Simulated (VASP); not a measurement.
A run of VASP 6.6.1 is set up as follows.

INCAR

```
ALGO = Normal ; EDIFF = 1E-6
ENCUT = 500 ; GGA = PE
GGA_COMPAT = F ; ISIF = 2
ISMEAR = 0 ; LASPH = T
LCHARG = F ; LREAL = F
LWAVE = F ; NBANDS = 16
NELM = 120 ; PREC = Accurate
SIGMA = 0.1
```

File KPOINTS:

```
k-points
0
Gamma
  12 12 12
```

POSCAR

```
GaSb
1.0
    0.0450431235      3.1052215879      3.1052215879
    3.1052215879      0.0450431235      3.1052215879
    3.1052215879      3.1052215879      0.0450431235
Ga Sb
1 1
Direct
    0.0010159532      0.0010159532      0.0010159532
    0.2489840468      0.2489840468      0.2489840468
```

Potentials or basis: VASP PAW PBE potentials, release 64 (Ga_d, Sb).

The run is started by

```bash
$ cat potpaw_PBE.64/Ga_d/POTCAR potpaw_PBE.64/Sb/POTCAR > POTCAR
$ mpirun -np 1 vasp_std > vasp.out
```

(1) Estimate the band gap on the k mesh.

(2) Estimate the pressure.

Answers

(1) zero (filled and empty bands touch).

(2) 1.2 GPa.

Caveat: the cell differs from its parent crystal (strained cell); semilocal functionals underestimate gaps, and a narrow one can read as zero; spin-orbit coupling is left out, which moves the levels of the heavy elements.

The PBE single point behind this (2 atoms in its input) needed 2.7 min of wall time on one MPI rank of Intel Xeon 8259CL. The host was shared, so the time is rough.
